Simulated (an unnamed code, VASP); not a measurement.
ZnCd2Te2S in VASP and in the unnamed code

```
Zn Cd Te S
1.0
     5.87721    0.00000    0.00000
     0.00000    5.87721    0.00000
     0.00000    0.00000    4.36188
Zn Cd Te S
1 2 2 1
Direct
  0.50000 0.50000 0.00000
  0.50000 0.00000 0.50000
  0.00000 0.50000 0.50000
  0.50000 0.00000 0.00000
  0.00000 0.50000 0.00000
  0.00000 0.00000 0.50000
```

Alike in both runs: task relaxation of cell and atoms; functional PBE; k mesh 4 × 4 × 4; occupations gaussian, width 0.1 eV; no spin polarisation.

```csv
,VASP,unnamed code
version,VASP 6.6.1,unnamed code
potentials or method,"VASP PAW PBE potentials, release 64 (Zn, Cd, Te, S)","scalar-relativistic, plane waves, PAW"
plane-wave cutoff (eV),600,420
valence electrons in the cell,54,90
```

The unnamed code gave:

| Item | Value |
| --- | --- |
| gap on the k mesh at the Fermi level, each at its own relaxed structure (eV) | none |
| relaxed volume (Å³/atom) | 29.13 |
| relaxed length of the cell vector where the two differ most in proportion (Å) | 6.078 |

Estimate VASP's values.

gap on the k mesh at the Fermi level, each at its own relaxed structure (eV): none; relaxed volume (Å³/atom): 29.23; relaxed length of the cell vector where the two differ most in proportion (Å): 6.125.

A gap of «none» marks a metal or a gap that the smearing closes. VASP's potentials hold 54 valence electrons a cell and the unnamed code's 90, so a difference there can come from the potentials and not from the codes.

The k mesh is coarse, so the values compare programs but aren't converged. Spin-orbit coupling is off throughout. Noted on VASP's run: the volume moved by over 15 %.

Cost of the runs:

|  | VASP | unnamed code |
| --- | --- | --- |
| wall time | not given | 6.2 min |
| run on | 1 core | 1 thread |
| processor | Intel Xeon 6975P-C (Granite Rapids) | Intel Xeon at 2.5 GHz (Skylake/Cascade Lake) |
| launch command | `mpirun -np 1 vasp_std > vasp.out` | `dft run input.yaml --threads 1 --pin off --max-ram 2560MiB --backend cpu --events-out ev --progress --plain --runs-dir out` |

Each run was timed once on a shared host, so it is rough. The unnamed code's time covers its whole relaxation, of 14 steps. The unnamed code was a development build. These times show the scale of the cost.
